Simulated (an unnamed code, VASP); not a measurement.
## Two plane-wave programs on SnPb2O3

```
CELL_PARAMETERS angstrom
3.98528 -0.00217 -0.01143
-0.00218 3.98480 -0.00512
-0.04812 -0.02197 16.22135
ATOMIC_POSITIONS crystal
Sn 0.50022 0.00024 0.91577
Sn 0.99973 0.49995 0.08422
Pb 0.50302 0.00141 0.22824
Pb 0.50168 0.00056 0.57498
Pb 0.99841 0.49910 0.42505
Pb 0.99694 0.49876 0.77175
O 0.49867 0.49942 0.84703
O 0.50154 0.50062 0.15294
O 0.50016 0.49977 0.50001
O 0.99842 0.99954 0.84704
O 0.00129 0.00073 0.15296
O 0.99993 0.99988 0.50002
```

Change from the starting cell: cell x1, atoms moved at random (sigma 0.15 Å) and cell strained at random (1.5 %), then relaxed without symmetry.

Alike in both runs: functional PBE; k mesh 4 × 4 × 1; occupations gaussian, width 0.1 eV; no spin polarisation.

The unnamed code relaxed the structure, and its values are those at the end. VASP's run is a single point on that final structure, the one shown.

|  | VASP | unnamed code |
| --- | --- | --- |
| version | VASP 6.6.1 | unnamed code |
| potentials or method | VASP PAW PBE potentials, release 64 (Sn_d, Pb_d, O) | scalar-relativistic, plane waves, PAW |
| plane-wave cutoff (eV) | 520 | 420 |
| valence electrons in the cell | 120 | 120 |

```tsv
	VASP	unnamed code	unnamed code less VASP
gap on the k mesh at the Fermi level (eV)	1.25	1.25	-0.005
least direct gap on the mesh (eV)	1.52	1.54	+0.022
pressure (GPa)	0.2	0.1	-0.09
rms of the force components (eV/Å)	0.021	0.001	-0.0200
```

Neither program's run includes spin-orbit coupling.

Cost of the runs:

- unnamed code: 52 s of wall time on 1 thread of an AMD EPYC 9R45 (Zen 5), started by `dft run input.yaml --threads 1 --pin off --max-ram 2560MiB --backend cpu --events-out ev --progress --plain --runs-dir out`.

Each run was timed once on a host shared with other jobs, which can slow it. The unnamed code's time covers its whole relaxation, of 9 steps. The unnamed code was a development build.
